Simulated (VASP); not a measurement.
# P in VASP: notebook, part 2 of 2

VASP 6.6.1. Earlier steps stand in the parts before.

### Step 4. Single point, PBE (strain +0.0600 x Voigt [1, 0, 0, 0, 0, 0])

The input, INCAR:

```
SYSTEM = P
PREC = Accurate ; ENCUT = 520
EDIFF = 1E-6 ; ISMEAR = 0
SIGMA = 0.15 ; LREAL = .FALSE.
LASPH = .TRUE. ; NELM = 100
ALGO = Normal ; ISIF = 2
LWAVE = .FALSE. ; LCHARG = .FALSE.
GGA = PE ; NBANDS = 12
```

The input, KPOINTS:

```
Automatic mesh
0
G
  24 24 12
  0 0 0
```

The input, POSCAR:

```
P
1.0
    2.6061235473      0.0000000000      0.0051694020
    0.0000000000      2.4586464989      0.0000000000
   -0.0108684942      0.0000000000      4.8446881202
P
2
Direct
    0.9999995512      0.0000000000      0.2500188639
    0.0000004488      0.0000000000      0.7499811361
```

Potentials or basis: VASP PAW PBE potentials, release 64 (P).

The run is started by

```console
> cat potpaw_PBE.64/P/POTCAR > POTCAR
> mpirun -np 1 vasp_std > vasp.out
```

OUTCAR:

```text
SYSTEM = P
   PREC = Accurate
   ENCUT = 520
   EDIFF = 1E-6
   ISMEAR = 0
   LREAL = .FALSE.
   LASPH = .TRUE.
   NELM = 100
   ISIF = 2
   GGA = PE

 ion  position               nearest neighbor table
   1  1.000  0.000  0.250-   2 2.42   2 2.42
   2  0.000  0.000  0.750-   1 2.42   1 2.42

  LATTYP: Found a simple monoclinic cell.
 ALAT       =     2.6061286742
 B/A-ratio  =     0.9434094806
 C/A-ratio  =     1.8589643555
 COS(beta)  =    -0.0002598227

  Lattice vectors:

 A1 = (   2.6061235473,   0.0000000000,   0.0051694020)
 A2 = (   0.0000000000,   2.4586464989,   0.0000000000)
 A3 = (  -0.0108684942,   0.0000000000,   4.8446881202)

Analysis of symmetry for initial positions (statically):
=====================================================================
 Subroutine PRICEL returns:
 Original cell was already a primitive cell.

 Routine SETGRP: Setting up the symmetry group for a
 simple monoclinic supercell.

 Subroutine GETGRP returns: Found  4 space group operations
 (whereof  4 operations were pure point group operations)
 out of a pool of  4 trial point group operations.

The static configuration has the point symmetry C_2h.

Analysis of symmetry for dynamics (positions and initial velocities):
=====================================================================
 Subroutine PRICEL returns:
 Original cell was already a primitive cell.

 Routine SETGRP: Setting up the symmetry group for a
 simple monoclinic supercell.

 Subroutine GETGRP returns: Found  4 space group operations
 (whereof  4 operations were pure point group operations)
 out of a pool of  4 trial point group operations.

The dynamic configuration has the point symmetry C_2h.

 Subroutine INISYM returns: Found  4 space group operations
 (whereof  4 operations are pure point group operations),
 and found     1 'primitive' translations

----------------------------------------------------------------------------------------

                                     Primitive cell

[... 114 lines left out ...]
   LORBIT       =      0    0 simple, 1 ext, 2 COOP (PROOUT), +10 PAW based schemes
   GGA     = PE    functional components
   LHFCALC =     F    Hartree Fock is set to
   AEXX    =    0.0000 exact exchange contribution
   IVDW    =     0    specifies the selected vdW correction
   LEPSILON=     F    determine dielectric tensor
   LRPA    =     F    only Hartree local field effects (RPA)
 non-spin polarized calculation
 Gauss-broadening in eV      SIGMA  =   0.15
  energy-cutoff  :      520.00
  volume of cell :       31.04
 maximum number of plane-waves:       856
   NGX =  9   NGY =  9   NGZ = 19

 number of electron      10.0000000 magnetization

 number of electron       9.9999999 magnetization

 Free energy of the ion-electron system (eV)
  ---------------------------------------------------
  ext. energy  EPLUGINS =         0.00000000
  ---------------------------------------------------
  free energy    TOTEN  =       -10.46568315 eV

  energy without entropy =      -10.45799361  energy(sigma->0) =      -10.46183838

 E-fermi :   8.7607     XC(G=0): -10.9922

 val. band max:        8.7597824882   @ k =   0.2500   0.5000   0.1667
 cond. band min:       8.7608678578   @ k =  -0.2500   0.5000   0.1667
 fundamental gap:      0.0010853696
 Fermi energy:         8.7607399298

 k-point     1 :       0.0000    0.0000    0.0000
  band No.  band energies     occupation
      1      -7.1494      2.00000
      2      -2.5943      2.00000
      3       0.5464      2.00000
      4      11.7916      0.00000
      5      13.9704      0.00000
      6      14.5958      0.00000
      7      14.8000      0.00000
      8      15.0777      0.00000
      9      15.9811      0.00000
     10      16.9119      0.00000
     11      18.1579      0.00000
     12      21.2433      0.00000
[... 331 lines left out ...]
 k-point    24 :       0.4167    0.0417   -0.0000
  band No.  band energies     occupation
      1      -4.2974      2.00000
      2       0.4209      2.00000
      3       1.4470      2.00000
      4       2.8453      2.00000
      5       5.1897      2.00000
      6      10.7266      0.00000
      7      15.0624      0.00000
      8      16.4340      0.00000
      9      18.1992      0.00000
     10      18.3206      0.00000
     11      23.0324      0.00000
     12      24.3717      0.00000

 [... further k-points ...]
[... 5 lines left out ...]
  --------------------------------------------------------------------------------------
  -------------------------------------------------------------------------------------
  Total       -2.4070283     -0.4664821      0.0709971      0.0000000      0.0000000     -0.0021359
  in kB     -124.2318453    -24.0761299      3.6643092      0.0000000      0.0000000     -0.1102367
  external PRESSURE =     -48.2145553 kB  Pullay stress =       0.0000000 kB

 VOLUME and BASIS-vectors are now :
 -----------------------------------------------------------------------------
  energy-cutoff  :      520.00
  volume of cell :       31.04
      direct lattice vectors                 reciprocal lattice vectors
     2.606123547  0.000000000  0.005169402     0.383709955  0.000000000  0.000860809
     0.000000000  2.458646499  0.000000000     0.000000000  0.406727848  0.000000000
    -0.010868494  0.000000000  4.844688120    -0.000409428  0.000000000  0.206410717

 POSITION                                       TOTAL-FORCE (eV/Angst)
 -----------------------------------------------------------------------------------
      2.60341      0.00000      1.21643         0.000003      0.000000     -0.000179
     -0.00815      0.00000      3.63342        -0.000003      0.000000      0.000179
 -----------------------------------------------------------------------------------
    total drift:                                0.000000      0.000000     -0.000000

  FREE ENERGIE OF THE ION-ELECTRON SYSTEM (eV)
  ---------------------------------------------------
  free  energy   TOTEN  =       -10.4656831538 eV

  energy  without entropy=      -10.4579936092  energy(sigma->0) =      -10.46183838
```

OSZICAR:

```text
N       E                     dE             d eps       ncg     rms          rms(c)
DAV:   1     0.174029697845E+02    0.17403E+02   -0.44214E+03 45568   0.718E+02
DAV:   2    -0.946461443677E+01   -0.26868E+02   -0.25465E+02 61076   0.108E+02
DAV:   3    -0.104515651412E+02   -0.98695E+00   -0.97601E+00 58424   0.191E+01
DAV:   4    -0.104576633659E+02   -0.60982E-02   -0.60962E-02 53952   0.184E+00
DAV:   5    -0.104577087192E+02   -0.45353E-04   -0.45353E-04 58424   0.151E-01    0.596E+00
DAV:   6    -0.104618436026E+02   -0.41349E-02   -0.20747E-03 53408   0.335E-01    0.352E+00
DAV:   7    -0.104654580606E+02   -0.36145E-02   -0.51398E-03 52156   0.536E-01    0.129E-01
DAV:   8    -0.104656671616E+02   -0.20910E-03   -0.47403E-04 54568   0.147E-01    0.366E-02
DAV:   9    -0.104656820372E+02   -0.14876E-04   -0.15073E-05 55120   0.291E-02    0.116E-02
DAV:  10    -0.104656831292E+02   -0.10920E-05   -0.33014E-06 53724   0.119E-02    0.200E-03
DAV:  11    -0.104656831538E+02   -0.24600E-07   -0.17802E-07 30960   0.292E-03
   1 F= -.10465683E+02 E0= -.10461838E+02  d E =-.768954E-02
```

stdout:

```text
POSCAR found type information on POSCAR P
 POSCAR found :  1 types and       2 ions
 scaLAPACK will be used
 LDA part: xc-table for (Slater+PW92), standard interpolation
 POSCAR, INCAR and KPOINTS ok, starting setup
 FFT: planning ... GRIDC
 FFT: planning ... GRID_SOFT
 FFT: planning ... GRID
 WAVECAR not read
 entering main loop
```

Run time: 3.4 min. Hardware: 1 thread of Intel Xeon Platinum 8488C (Sapphire Rapids), shared host; peak memory 0.58 GiB.

What came out:

| Item | Value |
| --- | --- |
| Free energy | -10.4657 eV |
| Pressure | -4.8 GPa |
| Band gap on the k mesh | zero (bands 5 and 6 overlap by 8.71 eV) |

Levels at points of the mesh, in eV from the Fermi level:
```tsv
k point	band 2	band 3	band 4	band 5	band 6	band 7	band 8	band 9
(0.00, 0.00, 0.00)	-11.36	-8.21	3.03	5.21	5.84	6.04	6.32	7.22
(0.50, 0.00, 0.00)	-8.04	-7.85	-5.68	-4.38	1.37	7.23	7.84	9.08
(0.00, 0.50, 0.00)	-8.19	-6.66	-4.93	-4.66	1.43	5.83	8.55	8.61
(0.50, 0.50, 0.00)	-5.62	-4.59	-2.68	-2.38	-2.32	-1.24	1.34	4.30
(0.00, 0.00, 0.50)	-14.47	-2.42	-2.41	4.16	4.16	6.32	6.32	7.61
(0.50, 0.00, 0.50)	-11.22	-6.73	-6.73	0.21	0.21	6.68	6.68	8.27
(0.00, 0.50, 0.50)	-10.19	-6.91	-6.91	1.07	1.07	6.60	6.61	6.89
(0.50, 0.50, 0.50)	-6.73	-4.41	-4.41	-3.36	-3.36	2.73	2.74	4.07
```

Caveat: the cell differs from its parent crystal (strain +0.0600 x Voigt [1, 0, 0, 0, 0, 0]); the stress differs along the axes, from -12 to 0 GPa.

### Step 5. Overview

| cell | gap on the mesh (eV) | pressure (GPa) |
| --- | --- | --- |
| a = 2.569, b = 2.459, c = 4.845 Å, 2 atoms | none | -3.9 |
| a = 2.588, b = 2.459, c = 4.845 Å, 2 atoms | none | -4.3 |
| a = 2.606, b = 2.459, c = 4.845 Å, 2 atoms | none | -4.8 |

Alike in all rows: task single point; level PBE; potentials or basis VASP PAW PBE potentials, release 64 (P); no spin polarisation; k mesh 24 × 24 × 12; cutoff (eV) 520; smearing gaussian 0.15 eV.

Caveats: the stress differs along the axes, from -10 to 0 GPa (at least some runs); the stress differs along the axes, from -11 to 0 GPa (at least some runs); the stress differs along the axes, from -12 to 0 GPa (at least some runs).

Absolute energies hang on the potentials; compare differences alone.
